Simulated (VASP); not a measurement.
# SiO2 (P1) in VASP: a series of runs, part 2 of 2

VASP 6.6.1. The steps go on from the part before.

## 3. Single point, PBE

INCAR reads:

```
ALGO     = Normal         # electronic algorithm
EDIFF    = 1E-6           # SCF threshold, eV
ENCUT    = 520            # plane-wave cutoff, eV
GGA      = PE             # functional
GGA_COMPAT= F            
ISIF     = 2              # what is computed and relaxed
ISMEAR   = -1             # smearing method
ISYM     = -1           
LASPH    = T              # aspherical terms in the spheres
LCHARG   = T              # write CHGCAR
LELF     = T              # ELF
LREAL    = Auto         
LVHAR    = T            
LWAVE    = F              # write WAVECAR
NBANDS   = 63             # bands
NELM     = 120            # most SCF steps
PREC     = Accurate       # precision mode
SIGMA    = 0.1034         # smearing width, eV
```

KPOINTS reads:

```
explicit points
4
Reciprocal
  0.25000000   0.25000000   0.25000000 2
  0.25000000   0.25000000   0.75000000 2
  0.25000000   0.75000000   0.25000000 2
  0.25000000   0.75000000   0.75000000 2
```

POSCAR reads:

```
SiO2
1.0
    0.0000000000      3.6068474776     -3.6068474776
    7.2136949552      0.0000000000      0.0000000000
   -3.6068474776     -7.2136949552     -3.6068474776
Si O
6 12
Direct
   -0.0037219021      0.5285495654      0.0022036788
    0.2863515410      0.8427274378      0.6644699233
    0.6586041360      0.2056627488      0.3445064814
    0.7578948145      0.6127038955      0.6710078580
    0.1615215698      0.9432441177      0.3448261511
    0.5226480128      0.2703494319     -0.0012741505
    0.8388460243      0.6500657933      0.8695239687
    0.2490958302      0.9461007675      0.5379324591
    0.5878930783      0.3127274368      0.2047204208
    0.0536681043      0.6911671985      0.2024999221
    0.4350034233      0.0193294838      0.8554850237
    0.7297252471      0.3648428925      0.5482342532
    0.7962769014      0.3297693736     -0.0465515480
    0.0475244197      0.6972348703      0.6598101754
    0.3959194307      0.0268772108      0.2986153439
    0.2986152515      0.4605745535     -0.0326076074
    0.4909398982      0.6762879075      0.5789029560
    0.9344905824      0.0977097042      0.3310530893
```

Potentials or basis: VASP PAW PBE potentials, release 64 (Si, O).

The run is started by

```console
> cat potpaw_PBE.64/Si/POTCAR potpaw_PBE.64/O/POTCAR > POTCAR
> mpirun -np 1 vasp_std > vasp.out
```

OUTCAR:

```text
EDIFF = 1E-6
   ENCUT = 520
   GGA = PE
   ISIF = 2
   ISMEAR = -1
   ISYM = -1
   LASPH = T
   LREAL = Auto
   NELM = 120
   PREC = Accurate

 ion  position               nearest neighbor table
   1  0.996  0.529  0.002-  13 1.59  10 1.61  16 1.69   7 1.76   6 3.04   4 3.13
   2  0.286  0.843  0.664-   8 1.55  14 1.59  11 1.60  17 1.68   4 2.92   5 3.09
   3  0.659  0.206  0.345-  18 1.62  12 1.62   9 1.67  15 1.70   4 3.07
   4  0.758  0.613  0.671-  17 1.55   7 1.59  14 1.64  12 1.65   2 2.92   3 3.07   1 3.13
   5  0.162  0.943  0.345-  15 1.56  18 1.62   8 1.63  10 1.71   2 3.09
   6  0.523  0.270  0.999-   9 1.65  13 1.66  11 1.70  16 1.84   1 3.04
   7  0.839  0.650  0.870-   4 1.59   1 1.76
   8  0.249  0.946  0.538-   2 1.55   5 1.63
   9  0.588  0.313  0.205-   6 1.65   3 1.67
  10  0.054  0.691  0.202-   1 1.61   5 1.71
  11  0.435  0.019  0.855-   2 1.60   6 1.70
  12  0.730  0.365  0.548-   3 1.62   4 1.65
  13  0.796  0.330  0.953-   1 1.59   6 1.66
  14  0.048  0.697  0.660-   2 1.59   4 1.64
  15  0.396  0.027  0.299-   5 1.56   3 1.70
  16  0.299  0.461  0.967-   1 1.69   6 1.84
  17  0.491  0.676  0.579-   4 1.55   2 1.68
[... 147 lines left out ...]
 k-point     1 :       0.2500    0.2500    0.2500
  band No.  band energies     occupation
      1     -19.5779      2.00000
      2     -19.3034      2.00000
      3     -19.1422      2.00000
      4     -18.5867      2.00000
      5     -18.3919      2.00000
      6     -18.1913      2.00000
[... 241 lines left out ...]
     59       9.3189      0.00000
     60       9.4195      0.00000
 [bands above 60 left out]

------------------------ aborting loop because EDIFF is reached ----------------------------------------

  FORCE on cell =-STRESS in cart. coord.  units (eV):
  Direction    XX          YY          ZZ          XY          YZ          ZX
  --------------------------------------------------------------------------------------
  -------------------------------------------------------------------------------------
  Total       -5.4711697     -0.9159428     -0.1763208      4.1342879     -1.8517553     -0.0180736
  in kB      -31.1355245     -5.2124796     -1.0034124     23.5275505    -10.5380338     -0.1028538
  external PRESSURE =     -12.4504722 kB  Pullay stress =       0.0000000 kB

 VOLUME and BASIS-vectors are now :
 -----------------------------------------------------------------------------
  energy-cutoff  :      520.00
  volume of cell :      281.54
      direct lattice vectors                 reciprocal lattice vectors
     0.000000000  3.606847478 -3.606847478     0.000000000  0.092416809 -0.184833617
     7.213694955  0.000000000  0.000000000     0.138625213 -0.046208404 -0.046208404
    -3.606847478 -7.213694955 -3.606847478     0.000000000 -0.092416809 -0.092416809

 POSITION                                       TOTAL-FORCE (eV/Angst)
 -----------------------------------------------------------------------------------
      3.80485      3.57753     -3.60137         2.516137      2.166494     -0.329744
      3.68254     -3.76046     -3.42947        -2.137148      0.725048     -0.585770
      0.24101     -0.10968     -3.61807        -1.128503     -0.568209      0.474168
      1.99964     -2.10684     -5.15383        -2.332552      2.600429     -2.077444
      5.56054     -1.90489     -1.82632        -1.686127     -0.616200      1.702966
     -1.65203     -5.31939     -5.48736         1.662013      0.167027      1.499598
[... 10 lines left out ...]
      2.79052     -2.40528     -3.85876         1.556441     -1.779711      0.916587
     -0.48921      0.98245     -4.56462        -0.385316     -0.026180      0.721315
 -----------------------------------------------------------------------------------
    total drift:                               -0.011353     -0.001715      0.002719

  FREE ENERGIE OF THE ION-ELECTRON SYSTEM (eV)
  ---------------------------------------------------
  free  energy   TOTEN  =      -140.1206869289 eV

  energy  without entropy=     -140.1206869287  energy(sigma->0) =     -140.12068693
```

OSZICAR:

```text
N       E                     dE             d eps       ncg     rms          rms(c)
DAV:   1     0.662265488416E+03    0.66227E+03   -0.48729E+04   504   0.138E+03
DAV:   2    -0.995116344816E+02   -0.76178E+03   -0.73912E+03   634   0.324E+02
DAV:   3    -0.158704372104E+03   -0.59193E+02   -0.58887E+02   608   0.974E+01
DAV:   4    -0.159662013618E+03   -0.95764E+00   -0.95443E+00   624   0.134E+01
DAV:   5    -0.159683731656E+03   -0.21718E-01   -0.21703E-01   600   0.192E+00    0.348E+01
DAV:   6    -0.140141645089E+03    0.19542E+02   -0.80381E+01   592   0.342E+01    0.164E+01
DAV:   7    -0.140133342680E+03    0.83024E-02   -0.23437E+00   624   0.606E+00    0.612E+00
DAV:   8    -0.140103350017E+03    0.29993E-01   -0.14459E-01   616   0.199E+00    0.259E+00
DAV:   9    -0.140116796387E+03   -0.13446E-01   -0.70056E-02   584   0.139E+00    0.448E-01
DAV:  10    -0.140118960667E+03   -0.21643E-02   -0.47400E-03   608   0.361E-01    0.265E-01
DAV:  11    -0.140120556532E+03   -0.15959E-02   -0.19956E-03   560   0.225E-01    0.797E-02
DAV:  12    -0.140120633240E+03   -0.76708E-04   -0.18184E-04   672   0.934E-02    0.318E-02
DAV:  13    -0.140120682328E+03   -0.49088E-04   -0.15323E-04   560   0.660E-02    0.210E-02
DAV:  14    -0.140120685730E+03   -0.34022E-05   -0.11035E-05   616   0.225E-02    0.139E-02
DAV:  15    -0.140120686990E+03   -0.12594E-05   -0.81875E-06   560   0.154E-02    0.494E-03
DAV:  16    -0.140120686929E+03    0.60894E-07   -0.92995E-07   432   0.728E-03
   1 F= -.14012069E+03 E0= -.14012069E+03  d E =-.188927E-09
```

Run time: 3.2 min. Hardware: 1 thread of Intel Xeon Platinum 8259CL at 2.50GHz (Skylake/Cascade Lake), shared host; peak memory 0.36 GiB.

Results:

- Free energy: -140.1207 eV
- Pressure: -1.2 GPa
- Largest force: 4.064 eV/Å
- Band gap on the k mesh: 5.62 eV (least direct gap 5.67 eV)

Forces in eV/Å, atoms in the order of the input:
```
Si   2.516  2.166 -0.330
Si  -2.137  0.725 -0.586
Si  -1.129 -0.568  0.474
Si  -2.333  2.600 -2.077
Si  -1.686 -0.616  1.703
Si   1.662  0.167  1.500
O   -2.120 -1.894 -1.874
O    2.922  0.947  2.088
O   -0.651  0.227  0.471
O    1.543 -1.025 -0.807
O    1.633 -2.206 -1.730
O   -0.105  0.234  0.598
O   -1.317 -1.254  0.917
O    0.880 -0.269  0.692
O    1.863  2.488 -2.199
O   -2.711  0.083 -0.476
O    1.556 -1.780  0.917
O   -0.385 -0.026  0.721
```

Caveat: the atoms stand as in a frame of molecular dynamics; a shifted mesh leaves out Γ, where band edges can lie; forces of over 1 eV/Å act on the atoms, so gaps and moduli don't describe the material at rest. A k mesh can miss the band edges.

## 4. Single point, PBE

INCAR is that of step 3.

KPOINTS is that of step 3.

POSCAR reads:

```
SiO2
1.0
    0.0000000000      3.6068474776     -3.6068474776
    7.2136949552      0.0000000000      0.0000000000
   -3.6068474776     -7.2136949552     -3.6068474776
Si O
6 12
Direct
    0.0192557814      0.5291751810      0.0153395267
    0.3090782205      0.8904605809      0.6866131755
    0.6522394828      0.2335663869      0.3506096874
    0.7910146883      0.6201829568      0.6791051415
    0.1423208688      0.9514907930      0.3369098197
    0.5063659270      0.2823025296      0.0249257375
    0.8873848108      0.6260671350      0.8623373604
    0.2541964062      0.9814277395      0.5530165458
    0.6139206090      0.3480471541      0.2263541791
    0.0886705085      0.7320509160      0.1687287871
    0.4630344579      0.0548853723      0.8771411469
    0.6748632100      0.3829595444      0.5308902983
    0.7744303996      0.4011529022      0.0188307565
    0.0271543688      0.7503088732      0.6586597709
    0.3367772940      0.0769702171      0.2854699771
    0.2995567940      0.4366142945     -0.0060204006
    0.5236174651      0.7281348462      0.6345199460
    0.8376043120      0.0560142898      0.3077654397
```

The run is started by

```console
> cat potpaw_PBE.64/Si/POTCAR potpaw_PBE.64/O/POTCAR > POTCAR
> mpirun -np 1 vasp_std > vasp.out
```

It took 2.4 min on 1 thread of Intel Xeon Platinum 8259CL at 2.50GHz (Skylake/Cascade Lake), shared host; peak memory 0.36 GiB.

Results (log left out):

```
Free energy            : -138.4927 eV
Pressure               : 8.1 GPa
Largest force          : 7.494 eV/Å
Band gap on the k mesh : 5.49 eV (least direct gap 5.50 eV)
```

Forces on the atoms (eV/Å):
```
Si   0.102  3.205  4.424
Si  -4.967  0.194  0.893
Si  -4.239  1.698  5.317
Si   1.410  1.147  1.433
Si   1.948 -0.993  0.364
Si   2.454  2.677 -1.184
O   -2.963 -1.734 -2.380
O    3.985  3.530  3.930
O   -1.004 -1.467 -0.612
O    2.755 -5.218 -4.620
O    0.055 -1.992 -0.895
O    1.705 -3.851 -4.206
O   -1.241  1.383  0.164
O    0.629  0.821 -0.823
O    1.235  0.154 -1.816
O   -0.078 -0.546  2.210
O    0.174 -0.667  0.339
O   -1.963  1.659 -2.537
```

Stress tensor (GPa, compression positive):
```
 6.86 -2.89 -0.23
-2.89 10.63  5.74
-0.23  5.74  6.90
```

Levels at points of the mesh, in eV from the valence-band top:
```
           k point  band 44  band 45  band 46  band 47  band 48  band 49  band 50  band 51  band 52  band 53
(0.25, 0.25, 0.25)    -0.75    -0.63    -0.49    -0.21     0.00     6.16     6.26     7.11     7.92     8.21
```

Caveat: the cell stands under pressure; the atoms stand as in a frame of molecular dynamics; a shifted mesh leaves out Γ, where band edges can lie; forces of over 1 eV/Å act on the atoms, so gaps and moduli don't describe the material at rest.

## 5. The runs side by side

| cell | gap on the mesh (eV) | pressure (GPa) | largest force (eV/Å) |
| --- | --- | --- | --- |
| as given, atomic positions A | 5.43 | -0.4 | 7.30 |
| as given, atomic positions B | 5.62 | -1.2 | 4.06 |
| as given, atomic positions C | 5.49 | 8.1 | 7.49 |

Alike in all rows: task single point; level PBE; potentials or basis VASP PAW PBE potentials, release 64 (Si, O); no spin polarisation; k mesh 2 × 2 × 2, shifted; cutoff (eV) 520; smearing fermi-dirac 0.1034 eV.

Caveats: the atoms stand as in a frame of molecular dynamics; a shifted mesh leaves out Γ, where band edges can lie; forces of over 1 eV/Å act on the atoms, so gaps and moduli don't describe the material at rest; the cell stands under pressure (at least some runs).

Absolute energies hang on the potentials; compare differences alone.
